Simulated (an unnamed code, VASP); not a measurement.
## Ga3BSb2 in VASP and in the unnamed code

```xyz
6
Lattice="5.0892 0.0000 0.0000 -2.5446 4.4073 0.0000 0.0000 0.0000 5.6386" Properties=species:S:1:pos:R:3 pbc="T T T"
Ga    0.0000    2.9382    0.0000
Ga    2.5446    1.4691    0.0000
Ga    0.0000    0.0000    2.8193
B     0.0000    0.0000    0.0000
Sb    0.0000    2.9382    2.8193
Sb    2.5446    1.4691    2.8193
```

Alike in both runs: functional PBE; k mesh 4 × 4 × 3; occupations gaussian, width 0.2 eV; no spin polarisation.

The unnamed code relaxed the structure, and its values are those at the end. VASP's run is a single point on that final structure, the one shown.

```csv
,VASP,unnamed code
version,VASP 6.6.1,unnamed code
potentials or method,"VASP PAW PBE potentials, release 64 (Ga_d, B, Sb)","scalar-relativistic, plane waves, PAW"
plane-wave cutoff (eV),500,420
valence electrons in the cell,52,72
```

|  | VASP | unnamed code | unnamed code less VASP |
| --- | --- | --- | --- |
| gap on the k mesh at the Fermi level (eV) | none | none | - |
| pressure (GPa) | 0.0 | -0.1 | -0.09 |

A gap of «none» marks a metal or a gap that the smearing closes. With one functional, cell and mesh, what is left measures potentials, basis and numerics. VASP's potentials hold 52 valence electrons a cell and the unnamed code's 72, so a difference there can come from the potentials and not from the codes.

The k mesh is coarse, so the values compare programs but aren't converged. Neither program's run includes spin-orbit coupling.

Cost of the runs:

- unnamed code: 37 s of wall time on 1 thread of an Intel Xeon at 2.5 GHz (Skylake/Cascade Lake), started by `dft run input.yaml --threads 1 --pin off --max-ram 2560MiB --backend cpu --events-out ev --progress --plain --runs-dir out`.

Each time is that of a single run on a host shared with other jobs, which can slow it. The unnamed code's time covers its whole relaxation, of 4 steps. The unnamed code was a development build. These times show the scale of the cost.
